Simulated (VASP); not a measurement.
# Ca7S8 (a cell with a defect) in VASP: further runs

Ca7S8 (a cell with a defect) is run at these levels: PBEsol; tasks: single point.

Program: VASP 6.6.1. These are calculated values, not measurements. Logs are shortened: lines on timing, memory, paths and dates and some standing lists are left out, and cuts for length are marked.

## Step 1: The cell of the first run

The cell holds a defect, 15 atoms: a = 7.968 Å, b = 7.968 Å, c = 7.968 Å, α = 60.00°, β = 60.00°, γ = 60.00°.

## Step 2: Single point, PBEsol

Contents of INCAR:

```
ALGO     = Normal         # electronic algorithm
EDIFF    = 1E-6           # SCF threshold, eV
ENCUT    = 400            # plane-wave cutoff, eV
GGA      = PS             # functional
GGA_COMPAT= F            
ISIF     = 2              # what is computed and relaxed
ISMEAR   = 0              # smearing method
LASPH    = T              # aspherical terms in the spheres
LCHARG   = T              # write CHGCAR
LELF     = T              # ELF
LREAL    = F              # projectors in reciprocal space
LVHAR    = T            
LWAVE    = F              # write WAVECAR
NBANDS   = 72             # bands
NELECT   = 120.0        
NELM     = 120            # most SCF steps
PREC     = Accurate       # precision mode
SIGMA    = 0.05           # smearing width, eV
```

Contents of KPOINTS:

```
k-points
0
Gamma
  4 4 4
```

Contents of POSCAR:

```
Ca7S8
1.0
    0.0000000000      5.6343722939     -5.6343722939
    5.6343722939      5.6343722939      0.0000000000
    5.6343722939      0.0000000000     -5.6343722939
Ca S
7 8
Direct
   -0.0000000887      0.0539143465      0.5000000627
    0.5152940467     -0.0079789722      0.4959793841
    0.4847060786      0.5032944847      0.5040205638
   -0.0040205898     -0.0079789722      1.0152940206
    0.0040205898      0.5032944847      0.9847060525
    0.4999999739     -0.0073239747      0.9999999478
    0.4999999739      0.5122386043      0.9999999478
    0.2480858429      0.7579121111      0.2519141310
    0.2719371245      0.2526011640      0.2280628494
    0.7473670145      0.7416574167      0.2473670406
    0.7537538839      0.2532283856      0.2537539100
    0.2462460639      0.7607362056      0.7462462153
    0.2526329333      0.2363915500      0.7526329072
    0.7519141049      0.7579121111      0.7480858169
    0.7280628233      0.2526011640      0.7719370984
```

Potentials or basis: VASP PAW PBE potentials, release 64 (Ca_sv, S).

Command:

```console
$ cat potpaw_PBE.64/Ca_sv/POTCAR potpaw_PBE.64/S/POTCAR > POTCAR
$ mpirun -np 1 vasp_std > vasp.out
```

OUTCAR:

```text
EDIFF = 1E-6
   ENCUT = 400
   GGA = PS
   ISIF = 2
   ISMEAR = 0
   LASPH = T
   LREAL = F
   NELECT = 120.0
   NELM = 120
   PREC = Accurate

 ion  position               nearest neighbor table
   1  1.000  0.054  0.500-  15 2.68   9 2.68  11 2.80  12 2.80
   2  0.515  0.992  0.496-  14 2.76  10 2.81  11 2.82  12 2.82  13 2.83   9 2.88
   3  0.485  0.503  0.504-   8 2.76  13 2.81  12 2.82  11 2.82  10 2.83  15 2.88
   4  0.996  0.992  0.015-   8 2.76  10 2.81  11 2.82  12 2.82  13 2.83  15 2.88
   5  0.004  0.503  0.985-  14 2.76  13 2.81  12 2.82  11 2.82  10 2.83   9 2.88
   6  0.500  0.993  1.000-  14 2.74   8 2.74  15 2.76   9 2.76  13 2.79  10 2.79
   7  0.500  0.512  1.000-   9 2.75  15 2.75  14 2.80   8 2.80  12 2.86  11 2.86
   8  0.248  0.758  0.252-   6 2.74   4 2.76   3 2.76   7 2.80
   9  0.272  0.253  0.228-   1 2.68   7 2.75   6 2.76   5 2.88   2 2.88
  10  0.747  0.742  0.247-   6 2.79   2 2.81   4 2.81   3 2.83   5 2.83
  11  0.754  0.253  0.254-   1 2.80   2 2.82   4 2.82   3 2.82   5 2.82   7 2.86
  12  0.246  0.761  0.746-   1 2.80   5 2.82   3 2.82   4 2.82   2 2.82   7 2.86
  13  0.253  0.236  0.753-   6 2.79   5 2.81   3 2.81   4 2.83   2 2.83
  14  0.752  0.758  0.748-   6 2.74   2 2.76   5 2.76   7 2.80
  15  0.728  0.253  0.772-   1 2.68   7 2.75   6 2.76   3 2.88   4 2.88

  LATTYP: Found a face centered cubic cell.
 ALAT       =    11.2687445878

  Lattice vectors:

 A1 = (   0.0000000000,   5.6343722939,  -5.6343722939)
 A2 = (   5.6343722939,   5.6343722939,   0.0000000000)
 A3 = (   5.6343722939,   0.0000000000,  -5.6343722939)

Analysis of symmetry for initial positions (statically):
=====================================================================
 Subroutine PRICEL returns:
 Original cell was already a primitive cell.

 Routine SETGRP: Setting up the symmetry group for a
 face centered cubic supercell.

 Subroutine GETGRP returns: Found  4 space group operations
 (whereof  1 operations were pure point group operations)
 out of a pool of 48 trial point group operations.

The static configuration has the point symmetry C_1 .
 The point group associated with its full space group is C_2v.

Analysis of symmetry for dynamics (positions and initial velocities):
=====================================================================
 Subroutine PRICEL returns:
 Original cell was already a primitive cell.

 Routine SETGRP: Setting up the symmetry group for a
 face centered cubic supercell.

 Subroutine GETGRP returns: Found  4 space group operations
 (whereof  1 operations were pure point group operations)
 out of a pool of 48 trial point group operations.

[... 140 lines left out ...]
     AMIX_MAG =   1.60;   BMIX_MAG =  1.00
  volume/ion in A,a.u.               =      23.85       160.94
  Fermi-wavevector in a.u.,A,eV,Ry     =   1.137487  2.149538 17.604255  1.293876
  Thomas-Fermi vector in A             =   2.274192
   LORBIT       =      0    0 simple, 1 ext, 2 COOP (PROOUT), +10 PAW based schemes
   GGA     = PS    functional components
   LHFCALC =     F    Hartree Fock is set to
   AEXX    =    0.0000 exact exchange contribution
   IVDW    =     0    specifies the selected vdW correction
   LEPSILON=     F    determine dielectric tensor
   LRPA    =     F    only Hartree local field effects (RPA)
 non-spin polarized calculation
 Gauss-broadening in eV      SIGMA  =   0.05
  energy-cutoff  :      400.00
  volume of cell :      357.74
 maximum number of plane-waves:      6588
 NGX is ok and might be reduce to    54

 number of electron     120.0000006 magnetization

 Free energy of the ion-electron system (eV)
  ---------------------------------------------------
  ext. energy  EPLUGINS =         0.00000000
  ---------------------------------------------------
  free energy    TOTEN  =       -72.98209519 eV

  energy without entropy =      -72.98209519  energy(sigma->0) =      -72.98209519

 E-fermi :   2.7531     XC(G=0):  -9.3996

 val. band max:        2.5457317341   @ k =   0.0000   0.0000   0.0000
 cond. band min:       4.6019412446   @ k =   0.0000   0.0000   0.0000
 fundamental gap:      2.0562095105
 Fermi energy:         2.7531395559

 k-point     1 :       0.0000    0.0000    0.0000
  band No.  band energies     occupation
      1     -36.9140      2.00000
      2     -36.8658      2.00000
      3     -36.8612      2.00000
      4     -36.8605      2.00000
      5     -36.8563      2.00000
      6     -36.7668      2.00000
[... 1339 lines left out ...]
     71       7.3600      0.00000
     72       7.4276      0.00000

------------------------ aborting loop because EDIFF is reached ----------------------------------------

  FORCE on cell =-STRESS in cart. coord.  units (eV):
  Direction    XX          YY          ZZ          XY          YZ          ZX
  --------------------------------------------------------------------------------------
  -------------------------------------------------------------------------------------
  Total       13.3857418     13.3857418     12.2103775     -0.6970688      0.0000000      0.0000000
  in kB       59.9496168     59.9496168     54.6856098     -3.1219045      0.0000000      0.0000000
  external PRESSURE =      58.1949478 kB  Pullay stress =       0.0000000 kB

 VOLUME and BASIS-vectors are now :
 -----------------------------------------------------------------------------
  energy-cutoff  :      400.00
  volume of cell :      357.74
      direct lattice vectors                 reciprocal lattice vectors
     0.000000000  5.634372294 -5.634372294    -0.088741030  0.088741030 -0.088741030
     5.634372294  5.634372294  0.000000000     0.088741030  0.088741030  0.088741030
     5.634372294  0.000000000 -5.634372294     0.088741030 -0.088741030 -0.088741030

 POSITION                                       TOTAL-FORCE (eV/Angst)
 -----------------------------------------------------------------------------------
      3.12096      5.93815     -8.45156        -0.573663     -0.573663     -0.000000
      8.38395      8.49277     -5.69789         0.081264     -0.008445      0.082025
      5.67559      5.56676     -5.57085        -0.008445      0.081264     -0.082025
      5.67559     11.20113     -5.69789        -0.008445      0.081264      0.082025
      8.38395      2.85840     -5.57085         0.081264     -0.008445     -0.082025
     11.22748      8.41029     -8.45156         0.105231      0.105231     -0.000000
      8.52051      5.70333     -8.45156        -0.029682     -0.029682     -0.000000
      5.68974      5.66817     -2.81719         0.091613      0.057030     -0.000000
      2.70824      2.95544     -2.81719         0.182822     -0.144712     -0.000000
      5.57253      8.38972     -5.60470         0.093024      0.093024      0.056462
      2.85653      5.67371     -5.67667        -0.010163     -0.010163      0.107270
      8.49090      5.67371     -5.59207        -0.010163     -0.010163     -0.107270
      5.57253      2.75535     -5.66404         0.093024      0.093024     -0.056462
      8.48535      8.50692     -8.45156         0.057030      0.091613     -0.000000
      5.77263      5.52543     -8.45156        -0.144712      0.182822     -0.000000
 -----------------------------------------------------------------------------------
    total drift:                                0.000891     -0.000393     -0.002000

  FREE ENERGIE OF THE ION-ELECTRON SYSTEM (eV)
  ---------------------------------------------------
  free  energy   TOTEN  =       -72.9820951879 eV

  energy  without entropy=      -72.9820951879  energy(sigma->0) =      -72.98209519
```

OSZICAR:

```text
N       E                     dE             d eps       ncg     rms          rms(c)
DAV:   1     0.105029683110E+04    0.10503E+04   -0.49793E+04  2600   0.129E+03
DAV:   2     0.106966749227E+02   -0.10396E+04   -0.10183E+04  3216   0.394E+02
DAV:   3    -0.698998059264E+02   -0.80596E+02   -0.79812E+02  3296   0.936E+01
DAV:   4    -0.755979154285E+02   -0.56981E+01   -0.56917E+01  4656   0.236E+01
DAV:   5    -0.759350920552E+02   -0.33718E+00   -0.33713E+00  3904   0.397E+00    0.135E+01
DAV:   6    -0.731306776192E+02    0.28044E+01   -0.78038E+00  3120   0.678E+00    0.916E+00
DAV:   7    -0.729670666007E+02    0.16361E+00   -0.15162E+00  3552   0.344E+00    0.453E+00
DAV:   8    -0.729778854561E+02   -0.10819E-01   -0.21283E-01  3464   0.174E+00    0.792E-01
DAV:   9    -0.729794074142E+02   -0.15220E-02   -0.27005E-02  4008   0.484E-01    0.353E-01
DAV:  10    -0.729814217394E+02   -0.20143E-02   -0.33712E-03  4104   0.183E-01    0.146E-01
DAV:  11    -0.729820447061E+02   -0.62297E-03   -0.86555E-04  3168   0.903E-02    0.498E-02
DAV:  12    -0.729820644386E+02   -0.19733E-04   -0.10193E-04  3776   0.311E-02    0.256E-02
DAV:  13    -0.729820953650E+02   -0.30926E-04   -0.34274E-05  3184   0.180E-02    0.141E-02
DAV:  14    -0.729820951879E+02    0.17706E-06   -0.22749E-06  2448   0.494E-03
   1 F= -.72982095E+02 E0= -.72982095E+02  d E =-.159615E-10
```

stdout:

```text
POSCAR found type information on POSCAR CaS
 POSCAR found :  2 types and      15 ions
 scaLAPACK will be used
 -----------------------------------------------------------------------------
|                                                                             |
|                                                                             |
|     You enforced a specific xc type in the INCAR file but a different       |
|     I HOPE YOU KNOW WHAT YOU ARE DOING!                                     |
|                                                                             |
 -----------------------------------------------------------------------------

 LDA part: xc-table for (Slater+PW92), standard interpolation
 POSCAR, INCAR and KPOINTS ok, starting setup
 FFT: planning ... GRIDC
 FFT: planning ... GRID_SOFT
 FFT: planning ... GRID
 WAVECAR not read
 entering main loop
 the old and the new charge density differ
 old charge density:   118.00000 new  120.00000
    0.135E+01
```

Wall time 8.5 min (1 thread of Intel Xeon Platinum 8488C (Sapphire Rapids), shared host); peak memory 0.51 GiB.

What came out:

| Property | Result |
| --- | --- |
| Free energy | -72.9821 eV |
| Largest force | 0.811 eV/Å |

Forces on the atoms (eV/Å):
```
Ca  -0.574 -0.574  0.000
Ca   0.081 -0.008  0.082
Ca  -0.008  0.081 -0.082
Ca  -0.008  0.081  0.082
Ca   0.081 -0.008 -0.082
Ca   0.105  0.105  0.000
Ca  -0.030 -0.030  0.000
S    0.092  0.057  0.000
S    0.183 -0.145  0.000
S    0.093  0.093  0.056
S   -0.010 -0.010  0.107
S   -0.010 -0.010 -0.107
S    0.093  0.093 -0.056
S    0.057  0.092  0.000
S   -0.145  0.183  0.000
```

Levels at points of the mesh, in eV from the Fermi level:
| k point | band 56 | band 57 | band 58 | band 59 | band 60 | band 61 | band 62 | band 63 | band 64 | band 65 |
| --- | --- | --- | --- | --- | --- | --- | --- | --- | --- | --- |
| (0.00, 0.00, 0.00) | -0.84 | -0.81 | -0.24 | -0.22 | -0.21 | 1.85 | 1.88 | 1.90 | 3.71 | 3.84 |
| (0.50, 0.00, 0.00) | -1.32 | -0.98 | -0.95 | -0.47 | -0.42 | 3.07 | 3.12 | 3.17 | 3.23 | 3.41 |
| (0.00, 0.50, 0.00) | -1.28 | -0.95 | -0.93 | -0.49 | -0.45 | 3.11 | 3.19 | 3.22 | 3.25 | 3.36 |
| (0.50, 0.50, 0.00) | -1.03 | -1.00 | -0.72 | -0.63 | -0.60 | 2.28 | 3.10 | 4.13 | 4.15 | 4.27 |
| (0.50, 0.00, 0.50) | -1.03 | -1.00 | -0.75 | -0.69 | -0.62 | 2.24 | 3.28 | 4.11 | 4.19 | 4.22 |

Caveat: the cell carries a net charge on a neutralising background, which shifts energy and pressure; the cell is charged against a uniform background, so pressure and absolute levels hang on convention; the PAW data sets were made with another functional, which shifts forces and pressure a little.

(Part 1 of 3 ends here.)
